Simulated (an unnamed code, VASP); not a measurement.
## One calculation of Na2Zr, two programs

```xyz
6
Lattice="0.0000 3.8748 3.8748 3.8748 0.0000 3.8748 3.8748 3.8748 0.0000" Properties=species:S:1:pos:R:3 pbc="T T T"
Na    4.8435    4.8435    4.8435
Na    4.8435    2.9061    2.9061
Na    2.9061    2.9061    4.8435
Na    2.9061    4.8435    2.9061
Zr    0.0000    0.0000    0.0000
Zr    1.9374    1.9374    1.9374
```

Alike in both runs: task relaxation of cell and atoms; functional PBE; k mesh 4 × 4 × 4; occupations gaussian, width 0.1 eV; no spin polarisation.

|  | VASP | unnamed code |
| --- | --- | --- |
| version | VASP 6.6.1 | unnamed code |
| potentials or method | VASP PAW PBE potentials, release 64 (Na_pv, Zr_sv), cutoff 600 eV | scalar-relativistic, plane waves, PAW |
| valence electrons in the cell | 52 | 60 |

|  | VASP | unnamed code | unnamed code less VASP |
| --- | --- | --- | --- |
| gap on the k mesh at the Fermi level, each at its own relaxed structure (eV) | none | none | - |
| relaxed volume (Å³/atom) | 26.01 | 25.66 | -0.344 |
| relaxed length of the cell vector where the two differ most in proportion (Å) | 6.043 | 6.016 | -0.0268 |

A gap of «none» marks a metal or a gap that the smearing closes. VASP's potentials hold 52 valence electrons a cell and the unnamed code's 60, so a difference there can come from the potentials and not from the codes.

Noted on VASP's run: the volume moved by over 15 %.

Time and hardware:

|  | VASP | unnamed code |
| --- | --- | --- |
| wall time | not given | 10 s |
| run on | 1 core | 1 thread |
| processor | Intel Xeon 6975P-C (Granite Rapids) | Arm Neoverse V2 |
| launch command | `mpirun -np 1 vasp_std > vasp.out` | `dft run input.yaml --threads 1 --pin off --max-ram 2560MiB --backend cpu --events-out ev --progress --plain --runs-dir out` |

Each run was timed once on a shared host, so it is rough. The unnamed code's time covers its whole relaxation, of 5 steps. The unnamed code was a development build.
